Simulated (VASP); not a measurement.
# TaN (P-6m2) in VASP: electric field gradients with PBE+D3(BJ)

Aim: the electric field gradients of TaN with PBE+D3(BJ).

Program: VASP 6.6.1. These are calculated values, not measurements. Logs are shortened: lines on timing, memory, paths and dates and some standing lists are left out, and cuts for length are marked.

**1. The cell of the first run**

Symmetry: P-6m2, No. 187, hexagonal system. The conventional cell has a = 2.879 Å, b = 2.879 Å, c = 2.825 Å, α = 90.00°, β = 90.00°, γ = 120.00°. Ta (site symmetry -6m2) has 6 N at 2.18 Å and 8 Ta at 2.82 to 2.88 Å within 2.9 Å. Within 2.9 Å of N (site symmetry -6m2) lie 6 Ta at 2.18 Å and 8 N at 2.82 to 2.88 Å.

**2. Electric field gradients, PBE+D3(BJ)**

Input file INCAR:

```
SYSTEM = TaN
ALGO = Normal ; EDIFF = 1E-8
ENCUT = 520 ; GGA = PE
ISIF = 2 ; ISMEAR = -1
ISYM = 0 ; IVDW = 12
LASPH = .TRUE. ; LCHARG = .FALSE.
LEFG = .TRUE. ; LREAL = .FALSE.
LWAVE = .FALSE. ; NBANDS = 15
NELM = 80 ; PREC = Accurate
SIGMA = 0.02
```

Input file KPOINTS:

```
Automatic mesh
0
Gamma
  12 12 10
  0.5 0.5 0.5
```

Input file POSCAR:

```
TaN
1.0
    2.8785330664      0.0000000000      0.0000000000
   -1.4392665332      2.4928827612      0.0000000000
    0.0000000000      0.0000000000      2.8246473979
Ta N
1 1
Direct
    0.3333333333      0.6666666667      0.5000000000
    0.0000000000      0.0000000000      0.0000000000
```

Potentials or basis: VASP PAW PBE potentials, release 64 (Ta_pv, N).

Launch:

```
cat potpaw_PBE.64/Ta_pv/POTCAR potpaw_PBE.64/N/POTCAR > POTCAR
mpirun -np 1 vasp_std > vasp.out
```

OUTCAR:

```text
SYSTEM = TaN
   EDIFF = 1E-8
   ENCUT = 520
   GGA = PE
   ISIF = 2
   ISMEAR = -1
   ISYM = 0
   IVDW = 12
   LASPH = .TRUE.
   LREAL = .FALSE.
   NELM = 80
   PREC = Accurate
 IVDW          = 12

 ion  position               nearest neighbor table
   1  0.333  0.667  0.500-   2 2.18   2 2.18   2 2.18   2 2.18   2 2.18   2 2.18
   2  0.000  0.000  0.000-   1 2.18   1 2.18   1 2.18   1 2.18   1 2.18   1 2.18

IMPORTANT INFORMATION: All symmetrisations will be switched off!
NOSYMM: (Re-)initialisation of all symmetry stuff for point group C_1.

----------------------------------------------------------------------------------------

                                     Primitive cell

  volume of cell :      20.2692

  direct lattice vectors                    reciprocal lattice vectors
     2.878533066  0.000000000  0.000000000     0.347399171  0.200571005  0.000000000
    -1.439266533  2.492882761  0.000000000     0.000000000  0.401142009  0.000000000
     0.000000000  0.000000000  2.824647398     0.000000000  0.000000000  0.354026489

  length of vectors
     2.878533066  2.878533066  2.824647398     0.401142009  0.401142009  0.354026489

  position of ions in fractional coordinates (direct lattice)
     0.333333333  0.666666667  0.500000000
     0.000000000  0.000000000  0.000000000

  ion indices of the primitive-cell ions
   primitive index   ion index
                 1           1
                 2           2

----------------------------------------------------------------------------------------

 KPOINTS: Automatic mesh

Automatic generation of k-mesh.
 Grid dimensions read from file:
 generate k-points for:   12   12   10

 Generating k-lattice:

  Cartesian coordinates                     Fractional coordinates (reciprocal lattice)
     0.028949931  0.016714250  0.000000000     0.083333333  0.000000000  0.000000000
     0.000000000  0.033428501  0.000000000     0.000000000  0.083333333  0.000000000
     0.000000000  0.000000000  0.035402649     0.000000000  0.000000000  0.100000000

  Length of vectors
     0.033428501  0.033428501  0.035402649

  Shift w.r.t. Gamma in fractional coordinates (k-lattice)
     0.500000000  0.500000000  0.500000000

 Subroutine IBZKPT returns following result:
 ===========================================

 Found   2160 irreducible k-points:

 Following reciprocal coordinates:
            Coordinates               Weight
  0.041667  0.041667  0.050000      2.000000
 -0.041667  0.083333  0.050000      2.000000
 -0.083333  0.041667  0.050000      2.000000
 -0.041667 -0.041667  0.050000      2.000000
  0.041667 -0.083333  0.050000      2.000000
  0.083333 -0.041667  0.050000      2.000000
[... 16 lines left out ...]
  0.041667 -0.250000  0.050000      2.000000
  0.250000 -0.208333  0.050000      2.000000
 [... further k-points ...]
   k-points           NKPTS =   2160   k-points in BZ     NKDIM =   2160   number of bands    NBANDS=     15
   number of dos      NEDOS =    301   number of ions     NIONS =      2
   total plane-waves  NPLWV =  13824
   dimension x,y,z NGX =    24 NGY =   24 NGZ =   24
   dimension x,y,z NGXF=    48 NGYF=   48 NGZF=   48
   ions per type =               1   1
   NGX,Y,Z   is equivalent  to a cutoff of  13.86, 13.86, 14.13 a.u.
   NGXF,Y,Z  is equivalent  to a cutoff of  27.72, 27.72, 28.25 a.u.
 SYSTEM =  TaN
   PREC   = accura    normal or accurate (medium, high low for compatibility)
   ISTART =      0    job   : 0-new  1-cont  2-samecut
   ICHARG =      2    charge: 1-file 2-atom 10-const
   ISPIN  =      1    spin polarized calculation?
   LNONCOLLINEAR =      F non collinear calculations
   LSORBIT =      F    spin-orbit coupling
   LASPH  =      T    aspherical Exc in radial PAW
   ENCUT  =  520.0 eV  38.22 Ry    6.18 a.u.   5.35  5.35  5.25*2*pi/ulx,y,z
   NELM   =     80;   NELMIN=  2; NELMDL= -5     # of ELM steps
   EDIFF  = 0.1E-07   stopping-criterion for ELM
   LREAL  =      F    real-space projection
   EDIFFG = 0.1E-06   stopping-criterion for IOM
   NSW    =      0    number of steps for IOM
   IBRION =     -1    ionic relax: 0-MD 1-quasi-New 2-CG
   NFREE  =      0    steps in history (QN), initial steepest desc. (CG)
   ISIF   =      2    stress and relaxation
   ISYM   =      0    0-nonsym 1-usesym 2-fastsym
   POTIM  = 0.5000    time-step for ionic-motion
   TEBEG  =    0.0;   TEEND  =   0.0 temperature during run
   PSTRESS=    0.0 pullay stress
   NELECT =      16.0000    total number of electrons
   NUPDOWN=      -1.0000    fix difference up-down
   EMIN   =  10.00;   EMAX   =-10.00  energy-range for DOS
   EFERMI =   0.00;   METHOD = LEGACY
   ISMEAR =    -1;   SIGMA  =   0.02  broadening in eV -4-tet -1-fermi 0-gaus
   EFERMI_NEDOS =   21; number of points for ismear=-14 and -15
   IALGO  =     38    algorithm
   IMIX   =      4    mixing-type and parameters
     AMIX     =   0.40;   BMIX     =  1.00
     AMIX_MAG =   1.60;   BMIX_MAG =  1.00
  volume/ion in A,a.u.               =      10.13        68.39
  Fermi-wavevector in a.u.,A,eV,Ry     =   1.512989  2.859134 31.145575  2.289135
  Thomas-Fermi vector in A             =   2.622840
   LORBIT       =      0    0 simple, 1 ext, 2 COOP (PROOUT), +10 PAW based schemes
   GGA     = PE    functional components
   LHFCALC =     F    Hartree Fock is set to
   AEXX    =    0.0000 exact exchange contribution
   IVDW    =    12    specifies the selected vdW correction
   LEPSILON=     F    determine dielectric tensor
   LRPA    =     F    only Hartree local field effects (RPA)
 non-spin polarized calculation
  energy-cutoff  :      520.00
  volume of cell :       20.27
 maximum number of plane-waves:       559
 NGX is ok and might be reduce to    24

 number of electron      15.9999999 magnetization

 Free energy of the ion-electron system (eV)
  ---------------------------------------------------
  ext. energy  EPLUGINS =         0.00000000
  ---------------------------------------------------
  free energy    TOTEN  =       -22.29968008 eV

  energy without entropy =      -22.29955647  energy(sigma->0) =      -22.29961828

 E-fermi :   8.8650     XC(G=0): -13.6864

 val. band max:        8.8421954581   @ k =  -0.0417   0.0417   0.3500
 cond. band min:       8.8878697618   @ k =   0.0417  -0.0417   0.4500
 fundamental gap:      0.0456743037
 Fermi energy:         8.8650079172

 k-point     1 :       0.0417    0.0417    0.0500
  band No.  band energies     occupation
      1     -25.7802      2.00000
      2     -25.5309      2.00000
      3     -25.4754      2.00000
      4      -9.1642      2.00000
      5       3.7483      2.00000
      6       4.1722      2.00000
      7       4.3581      2.00000
      8       5.9349      2.00000
      9      12.0420      0.00000
     10      12.2476      0.00000
     11      12.2955      0.00000
     12      13.6363      0.00000
     13      13.6943      0.00000
     14      22.4110      0.00000
     15      22.6777      0.00000

 k-point     2 :      -0.0417    0.0833    0.0500
  band No.  band energies     occupation
      1     -25.7802      2.00000
      2     -25.5309      2.00000
      3     -25.4754      2.00000
      4      -9.1642      2.00000
      5       3.7483      2.00000
      6       4.1722      2.00000
      7       4.3581      2.00000
      8       5.9349      2.00000
      9      12.0420      0.00000
     10      12.2476      0.00000
     11      12.2955      0.00000
     12      13.6363      0.00000
     13      13.6943      0.00000
     14      22.4110      0.00000
     15      22.6777      0.00000
[... 365 lines left out ...]
      3     -25.5949      2.00000
      4      -8.2262      2.00000
      5       1.9803      2.00000
      6       4.3921      2.00000
      7       4.8055      2.00000
      8       5.7140      2.00000
      9      11.2581      0.00000
     10      12.3010      0.00000
     11      13.5851      0.00000
     12      14.0076      0.00000
     13      14.9346      0.00000
     14      22.4023      0.00000
     15      22.5909      0.00000

 k-point    24 :       0.2500   -0.2083    0.0500
  band No.  band energies     occupation
      1     -26.0534      2.00000
      2     -25.7066      2.00000
      3     -25.5949      2.00000
      4      -8.2262      2.00000
      5       1.9803      2.00000
      6       4.3921      2.00000
      7       4.8055      2.00000
      8       5.7140      2.00000
      9      11.2581      0.00000
     10      12.3010      0.00000
     11      13.5851      0.00000
     12      14.0076      0.00000
     13      14.9346      0.00000
     14      22.4023      0.00000
     15      22.5909      0.00000

 [... further k-points ...]

------------------------ aborting loop because EDIFF is reached ----------------------------------------

 Edisp (eV)   -0.99144

 E8    (eV) :    -0.4583

  FORCE on cell =-STRESS in cart. coord.  units (eV):
  Direction    XX          YY          ZZ          XY          YZ          ZX
  --------------------------------------------------------------------------------------
  -------------------------------------------------------------------------------------
  Total       2.67790     2.67790     3.24159     0.00000    -0.00000    -0.00000
  in kB     211.67428   211.67432   256.23103     0.00004    -0.00000    -0.00000
  external pressure =      226.53 kB  Pullay stress =        0.00 kB

 VOLUME and BASIS-vectors are now :
 -----------------------------------------------------------------------------
  energy-cutoff  :      520.00
  volume of cell :       20.27
      direct lattice vectors                 reciprocal lattice vectors
     2.878533066  0.000000000  0.000000000     0.347399171  0.200571005  0.000000000
    -1.439266533  2.492882761  0.000000000     0.000000000  0.401142009  0.000000000
     0.000000000  0.000000000  2.824647398     0.000000000  0.000000000  0.354026489

 POSITION                                       TOTAL-FORCE (eV/Angst)
 -----------------------------------------------------------------------------------
     -0.00000      1.66192      1.41232        -0.000000      0.000000      0.000000
      0.00000      0.00000      0.00000         0.000000     -0.000000     -0.000000
 -----------------------------------------------------------------------------------
    total drift:                                0.000000     -0.000000      0.000000

  FREE ENERGIE OF THE ION-ELECTRON SYSTEM (eV)
  ---------------------------------------------------
  free  energy   TOTEN  =       -23.2911232975 eV

  energy  without entropy=      -23.2909996842  energy(sigma->0) =      -23.29106149

 Electric field gradients (V/A^2)
---------------------------------------------------------------------
 ion       V_xx      V_yy      V_zz      V_xy      V_xz      V_yz
---------------------------------------------------------------------
   1      -5.181    -5.181    10.363     0.000    -0.000    -0.000
   2       0.204     0.205    -0.409     0.000     0.000     0.000
---------------------------------------------------------------------

 Electric field gradients after diagonalization (V/A^2)
 (convention: |V_zz| > |V_xx| > |V_yy|)
----------------------------------------------------------------------
 ion       V_xx      V_yy      V_zz     asymmetry (V_yy - V_xx)/ V_zz
----------------------------------------------------------------------
   1      -5.182    -5.181    10.363       0.000
   2       0.205     0.204    -0.409       0.003
----------------------------------------------------------------------

           NMR quadrupolar parameters

 Cq : quadrupolar parameter    Cq=e*Q*V_zz/h
 eta: asymmetry parameters     (V_yy - V_xx)/ V_zz
 Q  : nuclear electric quadrupole moment in mb (millibarn)
----------------------------------------------------------------------
 ion       Cq(MHz)       eta       Q (mb)
----------------------------------------------------------------------
   1       0.025       0.000       1.000
   2      -0.001       0.003       1.000
----------------------------------------------------------------------
```

Wall time 6.4 min (1 thread of Intel Xeon Platinum 8259CL at 2.50GHz (Skylake/Cascade Lake), shared host); peak memory 0.73 GiB.

What came out:

- Free energy: -23.2911 eV
- Pressure: 22.7 GPa
- Band gap on the k mesh: 0.05 eV (least direct gap 0.21 eV)
- Largest electric field gradient by atom: Ta +10.4; N -0.4 V/Å²
- Dispersion energy per atom: -0.496 eV

Levels at points of the mesh, in eV from the valence-band top:
| k point | band 4 | band 5 | band 6 | band 7 | band 8 | band 9 | band 10 | band 11 | band 12 | band 13 |
| --- | --- | --- | --- | --- | --- | --- | --- | --- | --- | --- |
| (0.04, 0.04, 0.05) | -18.01 | -5.09 | -4.67 | -4.48 | -2.91 | 3.20 | 3.41 | 3.45 | 4.79 | 4.85 |

Electric field gradients, principal values (V/Å²):
| atom | least | middle | greatest (by size) |
| --- | --- | --- | --- |
| 1 Ta | -5.181 | -5.182 | 10.363 |
| 2 N | 0.204 | 0.205 | -0.409 |

Caveat: three body term missing; the cell stands under pressure; without QUAD_EFG the Cq values of the log hold for a quadrupole moment of 1 mb, not for the nuclei; spin-orbit coupling is left out, which moves the levels of the heavy elements; a shifted mesh leaves out Γ, where band edges can lie.
